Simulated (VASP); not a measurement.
# Cu (P-3m1) in VASP: a series of runs

Runs on Cu. Level: PBEsol. Tasks: single point.

Program: VASP 6.6.1. These are calculated values, not measurements. Logs are shortened: lines on timing, memory, paths and dates and some standing lists are left out, and cuts for length are marked.

**1. The cell of the first run**

Symmetry: P-3m1, No. 164, trigonal system. The conventional cell has a = 2.521 Å, b = 2.521 Å, c = 4.117 Å, α = 90.00°, β = 90.00°, γ = 120.00°. Within 3.1 Å of Cu (site symmetry 3m) lie 12 Cu at 2.33 to 2.72 Å.

**2. Single point, PBEsol (atoms displaced along a vibrational mode)**

The input, INCAR:

```
PREC = Accurate
ENCUT = 520
EDIFF = 1E-7
ISMEAR = 0
SIGMA = 0.15
LREAL = False
LASPH = True
NELM = 60
ALGO = Fast
ISIF = 2
LWAVE = False
LCHARG = True
GGA = PS
LELF = True
LVHAR = True
NBANDS = 18
```

The input, KPOINTS:

```
Automatic mesh
0
Gamma
  30 30 14
```

The input, POSCAR:

```
Cu
1.0
    2.5205910259      0.0000000000      0.0000000000
   -1.2602955130      2.1828958610      0.0000000000
    0.0000000000      0.0000000000      4.1165232698
Cu
2
Direct
    0.3333333333      0.6666666667      0.2208491870
    0.6666666667      0.3333333333      0.7791508130
```

Potentials or basis: VASP PAW PBE potentials, release 64 (Cu).

Started as:

```bash
cat potpaw_PBE.64/Cu/POTCAR > POTCAR
mpirun -np 1 vasp_std > vasp.out
```

OUTCAR:

```text
PREC = Accurate
   ENCUT = 520
   EDIFF = 1E-7
   ISMEAR = 0
   LREAL = False
   LASPH = True
   NELM = 60
   ISIF = 2
   GGA = PS

 ion  position               nearest neighbor table
   1  0.333  0.667  0.221-   2 2.33   2 2.33   2 2.33   2 2.72   2 2.72   2 2.72
   2  0.667  0.333  0.779-   1 2.33   1 2.33   1 2.33   1 2.72   1 2.72   1 2.72

  LATTYP: Found a hexagonal cell.
 ALAT       =     2.5205910259
 C/A-ratio  =     1.6331579489

  Lattice vectors:

 A1 = (   2.5205910259,   0.0000000000,   0.0000000000)
 A2 = (  -1.2602955130,   2.1828958610,   0.0000000000)
 A3 = (   0.0000000000,   0.0000000000,   4.1165232698)

Analysis of symmetry for initial positions (statically):
=====================================================================
 Subroutine PRICEL returns:
 Original cell was already a primitive cell.

 Routine SETGRP: Setting up the symmetry group for a
 hexagonal supercell.

 Subroutine GETGRP returns: Found 12 space group operations
 (whereof 12 operations were pure point group operations)
 out of a pool of 24 trial point group operations.

The static configuration has the point symmetry D_3d.

Analysis of symmetry for dynamics (positions and initial velocities):
=====================================================================
 Subroutine PRICEL returns:
 Original cell was already a primitive cell.

 Routine SETGRP: Setting up the symmetry group for a
 hexagonal supercell.

 Subroutine GETGRP returns: Found 12 space group operations
 (whereof 12 operations were pure point group operations)
 out of a pool of 24 trial point group operations.

The dynamic configuration has the point symmetry D_3d.

 Subroutine INISYM returns: Found 12 space group operations
 (whereof 12 operations are pure point group operations),
 and found     1 'primitive' translations

----------------------------------------------------------------------------------------

                                     Primitive cell

  volume of cell :      22.6499

  direct lattice vectors                    reciprocal lattice vectors
     2.520591026  0.000000000  0.000000000     0.396732350  0.229053529  0.000000000
    -1.260295513  2.182895861  0.000000000     0.000000000  0.458107058  0.000000000
     0.000000000  0.000000000  4.116523270     0.000000000  0.000000000  0.242923442

[... 80 lines left out ...]
   LASPH  =      T    aspherical Exc in radial PAW
   ENCUT  =  520.0 eV  38.22 Ry    6.18 a.u.   4.69  4.69  7.65*2*pi/ulx,y,z
   NELM   =     60;   NELMIN=  2; NELMDL= -5     # of ELM steps
   EDIFF  = 0.1E-06   stopping-criterion for ELM
   LREAL  =      F    real-space projection
   EDIFFG = 0.1E-05   stopping-criterion for IOM
   NSW    =      0    number of steps for IOM
   IBRION =     -1    ionic relax: 0-MD 1-quasi-New 2-CG
   NFREE  =      0    steps in history (QN), initial steepest desc. (CG)
   ISIF   =      2    stress and relaxation
   ISYM   =      2    0-nonsym 1-usesym 2-fastsym
   POTIM  = 0.5000    time-step for ionic-motion
   TEBEG  =    0.0;   TEEND  =   0.0 temperature during run
   PSTRESS=    0.0 pullay stress
   NELECT =      22.0000    total number of electrons
   NUPDOWN=      -1.0000    fix difference up-down
   EMIN   =  10.00;   EMAX   =-10.00  energy-range for DOS
   EFERMI =   0.00;   METHOD = LEGACY
   ISMEAR =     0;   SIGMA  =   0.15  broadening in eV -4-tet -1-fermi 0-gaus
   EFERMI_NEDOS =   21; number of points for ismear=-14 and -15
   IALGO  =     68    algorithm
   IMIX   =      4    mixing-type and parameters
     AMIX     =   0.40;   BMIX     =  1.00
     AMIX_MAG =   1.60;   BMIX_MAG =  1.00
  volume/ion in A,a.u.               =      11.32        76.42
  Fermi-wavevector in a.u.,A,eV,Ry     =   1.621289  3.063792 35.763969  2.628578
  Thomas-Fermi vector in A             =   2.715089
   LORBIT       =      0    0 simple, 1 ext, 2 COOP (PROOUT), +10 PAW based schemes
   GGA     = PS    functional components
   LHFCALC =     F    Hartree Fock is set to
   AEXX    =    0.0000 exact exchange contribution
   IVDW    =     0    specifies the selected vdW correction
   LEPSILON=     F    determine dielectric tensor
   LRPA    =     F    only Hartree local field effects (RPA)
 non-spin polarized calculation
 RMM-DIIS sequential band-by-band and
 Gauss-broadening in eV      SIGMA  =   0.15
  energy-cutoff  :      520.00
  volume of cell :       22.65
 maximum number of plane-waves:       628
 NGX is ok and might be reduce to    20

 number of electron      21.9999985 magnetization

 Free energy of the ion-electron system (eV)
  ---------------------------------------------------
  ext. energy  EPLUGINS =         0.00000000
  ---------------------------------------------------
  free energy    TOTEN  =        -8.35807626 eV

  energy without entropy =       -8.35155058  energy(sigma->0) =       -8.35481342

 E-fermi :   7.9279     XC(G=0): -13.1221

 val. band max:        7.9251601487   @ k =   0.2667   0.1000   0.3571
 cond. band min:       7.9317157034   @ k =   0.5000   0.0000   0.4286
 fundamental gap:      0.0065555547
 Fermi energy:         7.9278704952

 k-point     1 :       0.0000    0.0000    0.0000
  band No.  band energies     occupation
      1      -1.8274      2.00000
      2       2.4738      2.00000
      3       4.7180      2.00000
      4       4.7180      2.00000
      5       4.7852      2.00000
      6       4.8250      2.00000
[... 481 lines left out ...]
      5       4.6827      2.00000
      6       4.8122      2.00000
[... 10 lines left out ...]
     17      25.8002      0.00000
     18      28.8699      0.00000

 [... further k-points ...]

------------------------ aborting loop because EDIFF is reached ----------------------------------------

  FORCE on cell =-STRESS in cart. coord.  units (eV):
  Direction    XX          YY          ZZ          XY          YZ          ZX
  --------------------------------------------------------------------------------------
  -------------------------------------------------------------------------------------
  Total        0.7251400      0.7251400      1.6386411     -0.0000000      0.0000000      0.0000000
  in kB       51.2939908     51.2939908    115.9120154     -0.0000000      0.0000000      0.0000000
  external PRESSURE =      72.8333323 kB  Pullay stress =       0.0000000 kB

 VOLUME and BASIS-vectors are now :
 -----------------------------------------------------------------------------
  energy-cutoff  :      520.00
  volume of cell :       22.65
      direct lattice vectors                 reciprocal lattice vectors
     2.520591026  0.000000000  0.000000000     0.396732350  0.229053529  0.000000000
    -1.260295513  2.182895861  0.000000000     0.000000000  0.458107058  0.000000000
     0.000000000  0.000000000  4.116523270     0.000000000  0.000000000  0.242923442

 POSITION                                       TOTAL-FORCE (eV/Angst)
 -----------------------------------------------------------------------------------
     -0.00000      1.45526      0.90913         0.000000     -0.000000      2.146645
      1.26030      0.72763      3.20739        -0.000000      0.000000     -2.146645
 -----------------------------------------------------------------------------------
    total drift:                                0.000000     -0.000000      0.000000

  FREE ENERGIE OF THE ION-ELECTRON SYSTEM (eV)
  ---------------------------------------------------
  free  energy   TOTEN  =        -8.3580762603 eV

  energy  without entropy=       -8.3515505816  energy(sigma->0) =       -8.35481342
```

OSZICAR:

```text
N       E                     dE             d eps       ncg     rms          rms(c)
DAV:   1     0.120937622096E+03    0.12094E+03   -0.10559E+04 46042   0.222E+03
DAV:   2    -0.429760031106E+01   -0.12524E+03   -0.11884E+03 42520   0.288E+02
DAV:   3    -0.104415221564E+02   -0.61439E+01   -0.59284E+01 47394   0.866E+01
DAV:   4    -0.105070869396E+02   -0.65565E-01   -0.65518E-01 49764   0.961E+00
DAV:   5    -0.105079635522E+02   -0.87661E-03   -0.87658E-03 51510   0.974E-01    0.118E+01
RMM:   6    -0.907848502007E+01    0.14295E+01   -0.11711E+01 49637   0.609E+01    0.620E+00
RMM:   7    -0.838632556673E+01    0.69216E+00   -0.19940E+00 49149   0.261E+01    0.156E+00
RMM:   8    -0.835998102782E+01    0.26345E-01   -0.90736E-02 49961   0.270E+00    0.237E-01
RMM:   9    -0.835892267495E+01    0.10584E-02   -0.23036E-02 50995   0.284E+00    0.296E-01
RMM:  10    -0.835801570723E+01    0.90697E-03   -0.50450E-03 58753   0.630E-01    0.555E-02
RMM:  11    -0.835808511879E+01   -0.69412E-04   -0.13284E-03 60735   0.367E-01    0.197E-02
RMM:  12    -0.835807844243E+01    0.66764E-05   -0.16246E-04 52796   0.151E-01    0.213E-02
RMM:  13    -0.835807540859E+01    0.30338E-05   -0.53930E-05 54681   0.809E-02    0.471E-03
RMM:  14    -0.835807608718E+01   -0.67859E-06   -0.98841E-06 55417   0.269E-02    0.202E-03
RMM:  15    -0.835807631524E+01   -0.22806E-06   -0.13487E-06 51976   0.115E-02    0.207E-03
RMM:  16    -0.835807626025E+01    0.54987E-07   -0.22751E-07 40742   0.468E-03
   1 F= -.83580763E+01 E0= -.83548134E+01  d E =-.652568E-02
```

Wall time 6.9 min (1 thread of Intel Xeon Platinum 8488C (Sapphire Rapids), shared host); peak memory 0.47 GiB.

What came out:

- Free energy: -8.3581 eV
- Pressure: 7.3 GPa
- Largest force: 2.147 eV/Å
- Band gap on the k mesh: zero (bands 11 and 12 overlap by 5.94 eV)

Forces in eV/Å, atoms in the order of the input:
```
Cu   0.000  0.000  2.147
Cu   0.000  0.000 -2.147
```

Caveat: the cell differs from its parent crystal (atoms displaced along a vibrational mode); the stress differs along the axes, from 5 to 12 GPa; the PAW data sets were made with another functional, which shifts forces and pressure a little.

**3. Single point, PBEsol (atoms displaced along a vibrational mode)**

The input, INCAR:

```
SYSTEM = Cu
PREC = Accurate
ENCUT = 520
EDIFF = 1E-6
ISMEAR = 0
SIGMA = 0.15
LREAL = .FALSE.
LASPH = .TRUE.
NELM = 60
ALGO = Fast
ISIF = 2
LWAVE = .FALSE.
LCHARG = .FALSE.
GGA = PS
NBANDS = 18
```

The input, KPOINTS:

```
regular mesh
0
G
  30 30 14
  0 0 0
```

The input, POSCAR:

```
Cu
1.0
    2.5205910259      0.0000000000      0.0000000000
   -1.2602955130      2.1828958610      0.0000000000
    0.0000000000      0.0000000000      4.1165232698
Cu
2
Direct
    0.3333333333      0.6666666667      0.2718631097
    0.6666666667      0.3333333333      0.7281368903
```

Potentials or basis: VASP PAW PBE potentials, release 64 (Cu).

Started as:

```bash
cat potpaw_PBE.64/Cu/POTCAR > POTCAR
mpirun -np 1 vasp_std > vasp.out
```

It took 5.4 min on 1 thread of Intel Xeon Platinum 8488C (Sapphire Rapids), shared host; peak memory 0.47 GiB.

It converged, with:

```yaml
Free_energy: -8.4684 eV
Pressure: 4.6 GPa
Largest_force: 1.547 eV/Å
Band_gap_on_the_k_mesh: zero (bands 11 and 12 overlap by 5.99 eV)
```

Forces on the atoms (eV/Å):
```
Cu   0.000  0.000 -1.547
Cu   0.000  0.000  1.547
```

Stress tensor (GPa, compression positive):
```
3.26 0.00 0.00
0.00 3.26 0.00
0.00 0.00 7.36
```

Levels at points of the mesh, in eV from the Fermi level:
```tsv
k point	band 8	band 9	band 10	band 11	band 12	band 13	band 14	band 15
(0.00, 0.00, 0.00)	-2.50	-2.50	-1.72	-1.72	-1.02	3.84	21.66	22.36
(0.50, 0.00, 0.00)	-1.69	-1.63	-1.52	-0.01	1.64	7.56	8.88	10.45
(0.00, 0.00, 0.50)	-3.09	-2.12	-2.12	-1.84	-1.84	11.67	13.92	22.15
(0.50, 0.00, 0.50)	-1.89	-1.65	-1.57	0.22	0.67	4.88	5.27	15.99
```

Caveat: the cell differs from its parent crystal (atoms displaced along a vibrational mode); the cell stands under pressure; the PAW data sets were made with another functional, which shifts forces and pressure a little.
